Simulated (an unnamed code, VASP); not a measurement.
# LiF in VASP and in the unnamed code

```
F Li
1.0
     0.00000    2.05350    2.05350
     2.05350    0.00000    2.05350
     2.05350    2.05350    0.00000
F Li
1 1
Direct
  0.50000 0.50000 0.50000
  0.00000 0.00000 0.00000
```

Alike in both runs: task single point; functional HSE06; k mesh 8 × 8 × 8; occupations fermi-dirac, width 0.05 eV; no spin polarisation.

|  | VASP | unnamed code |
| --- | --- | --- |
| version | VASP 6.6.1 | unnamed code |
| potentials or method | VASP PAW PBE potentials, release 64 (F, Li_sv) | unnamed-code PAW |
| plane-wave cutoff (eV) | 520 | 420 |
| valence electrons in the cell | 10 | 10 |

The unnamed code gave:

```
gap on the k mesh at the Fermi level (eV) : 10.86
least direct gap on the mesh (eV)         : 10.86
```

Problem. Which values does VASP return?

Solution. gap on the k mesh at the Fermi level (eV): 10.85; least direct gap on the mesh (eV): 10.85.

Noted on VASP's run: the cutoff is under 1.25 times that of the potentials, so the pressure is a little rough.

Run times:

- unnamed code: 15 s of wall time on 1 NVIDIA H100 GPU, with 2 threads of an AMD EPYC 7R13 (Zen 3).

Each time is that of a single run on a host shared with other jobs, which can slow it. A run may also have computed things that aren't shown. The unnamed code was a development build. These times show the scale of the cost.
